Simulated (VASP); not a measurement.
Input of a VASP 6.6.1 run:

INCAR

```
SYSTEM = AlGa3N4
PREC = Accurate
ENCUT = 520
EDIFF = 1E-7
ISMEAR = 0
SIGMA = 0.1
LREAL = .False.
LASPH = .True.
NELM = 60
ALGO = Normal
ISIF = 2
LWAVE = .False.
LCHARG = .False.
GGA = PE
NBANDS = 41
```

Contents of KPOINTS:

```
regular mesh
0
Gamma
  4 4 6
  0 0 0
```

POSCAR

```
AlGa3N4
1.0
    3.4125815900     -4.8261191700      0.0000000000
    3.4125815900      4.8261191700      0.0000000000
    0.0000000000      0.0000000000      3.4125815900
Al Ga N
1 3 4
Direct
    0.0000000000      0.0000000000      0.5000000000
    0.0000000000      0.5000000000      0.0000000000
    0.5000000000      0.0000000000      0.0000000000
    0.5000000000      0.5000000000      0.5000000000
    0.7500000000      0.7500000000      0.0000000000
    0.2500000000      0.2500000000      0.0000000000
    0.7500000000      0.2500000000      0.5000000000
    0.2500000000      0.7500000000      0.5000000000
```

Potentials or basis: VASP PAW PBE potentials, release 64 (Al, Ga_d, N).

Run with:

```sh
$ cat potpaw_PBE.64/Al/POTCAR potpaw_PBE.64/Ga_d/POTCAR potpaw_PBE.64/N/POTCAR > POTCAR
$ mpirun -np 1 vasp_std > vasp.out
```

Task: What does it give for the largest force?

Result: 0.504 eV/Å.

Task: Estimate the pressure.

Result: -33.9 GPa.

Task: Estimate the band gap on the k mesh.

Result: Zero (band 31 reaches 3.87 eV, above the bottom of band 32 at 3.76 eV).

Stress tensor (GPa, compression positive):
```
-33.90   0.00   0.00
  0.00 -34.06   0.00
  0.00   0.00 -33.85
```

The PBE single point behind this (8 atoms in its input) took 2 min of wall time on one MPI rank of AMD EPYC 9R45 (Zen 5). The host was shared with other jobs.
